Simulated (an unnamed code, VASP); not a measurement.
## One calculation of As2Pt, two programs

```xyz
12
Lattice="6.0579 0.0000 0.0000 0.0000 6.0579 0.0000 0.0000 0.0000 6.0579" Properties=species:S:1:pos:R:3 pbc="T T T"
As    2.3230    2.3230    2.3230
As    0.7060    3.7349    5.3520
As    5.3520    0.7060    3.7349
As    3.7349    5.3520    0.7060
As    3.7349    3.7349    3.7349
As    5.3520    2.3230    0.7060
As    0.7060    5.3520    2.3230
As    2.3230    0.7060    5.3520
Pt    0.0000    0.0000    0.0000
Pt    3.0290    0.0000    3.0290
Pt    3.0290    3.0290    0.0000
Pt    0.0000    3.0290    3.0290
```

Alike in both runs: task relaxation of cell and atoms; functional PBEsol; k mesh 6 × 6 × 6; occupations gaussian, width 0.02 eV; no spin polarisation.

```csv
,VASP,unnamed code
version,VASP 6.6.1,unnamed code
potentials or method,"VASP PAW PBE potentials, release 64 (As, Pt)","scalar-relativistic, plane waves, PAW"
plane-wave cutoff (eV),500,420
valence electrons in the cell,80,192
```

The unnamed code gave:

| Property | Result |
| --- | --- |
| gap on the k mesh at the Fermi level, each at its own relaxed structure (eV) | 0.27 |
| relaxed volume (Å³/atom) | 17.83 |
| relaxed length of the cell vector where the two differ most in proportion (Å) | 5.981 |

Task: What did VASP give for the same quantities?

Result: gap on the k mesh at the Fermi level, each at its own relaxed structure (eV): 0.26; relaxed volume (Å³/atom): 17.85; relaxed length of the cell vector where the two differ most in proportion (Å): 5.983.

VASP's potentials were made for PBE, not for PBEsol. VASP's potentials hold 80 valence electrons a cell and the unnamed code's 192, so a difference there can come from the potentials and not from the codes.

Spin-orbit coupling is off throughout.

Run times:

- unnamed code: 47 s of wall time on 4 threads of an Arm Neoverse V2, started by `dft run input.yaml --threads 4 --pin off --max-ram 10240MiB --backend cpu --events-out ev --progress --plain --runs-dir out`.

Each run was timed once on a shared host, so it is rough. The unnamed code's time covers its whole relaxation, of 5 steps. The unnamed code was a development build. These times show the scale of the cost.
